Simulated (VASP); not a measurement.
Crystal: Cd2Te.

```
Cd Te
1.0
    -2.61297    2.61297    3.18847
     2.61297   -2.61297    3.18847
     2.61297    2.61297   -3.18847
Cd Te
2 1
Cartesian
  0.0000 2.6130 1.5942
  2.6130 0.0000 1.5942
  0.0000 0.0000 3.1885
```

The cell was generated, and may not be a known phase.

* Program: VASP 6.6.1
* Task: relaxation of cell and atoms
* Functional: PBE
* Potentials or basis: VASP PAW PBE potentials, release 64 (Cd, Te)
* Cutoff: 500 eV
* k mesh: 5 × 5 × 5
* Occupations: gaussian, width 0.2 eV
* Spin: no spin polarisation

At the start: pressure 3.7 GPa; volume 29.03 Å³/atom.

**Question.** Where does the relaxation end?

**Answer.** Over 8 steps the energy falls by 71.2 meV/atom and the volume is 31.26 Å³/atom (+7.7 %); space group I4/mmm (No. 139, to 0.1 Å) before and after.

Step by step:
```tsv
step	energy change (eV)	largest force (eV/Å)	pressure (GPa)	volume (Å³)
1	0.0000	0.0000	3.74	87.08
2	-0.1074	0.0000	-0.05	95.89
3	-0.1076	0.0000	-0.22	96.42
4	-0.1173	0.0000	-0.22	96.24
5	-0.1505	0.0000	-0.23	95.61
6	-0.2118	0.0000	0.07	93.92
7	0.5993	0.0000	6.51	88.65
8	-0.2136	0.0000	0.12	93.79
```

Final structure:
```
CELL_PARAMETERS angstrom
-2.85401 2.85401 2.87858
2.85401 -2.85401 2.87858
2.85401 2.85401 -2.87858
ATOMIC_POSITIONS crystal
Cd 0.75000 0.25000 0.50000
Cd 0.25000 0.75000 0.50000
Te 0.50000 0.50000 0.00000
```

Timing: the PBE cell relaxation behind this (3 atoms in its input) took 3.9 min of wall time on one MPI rank of Intel Xeon 8481C. Launch command: `mpirun -np 1 vasp_std > vasp.out`. The host was shared with other jobs, which can slow a run.
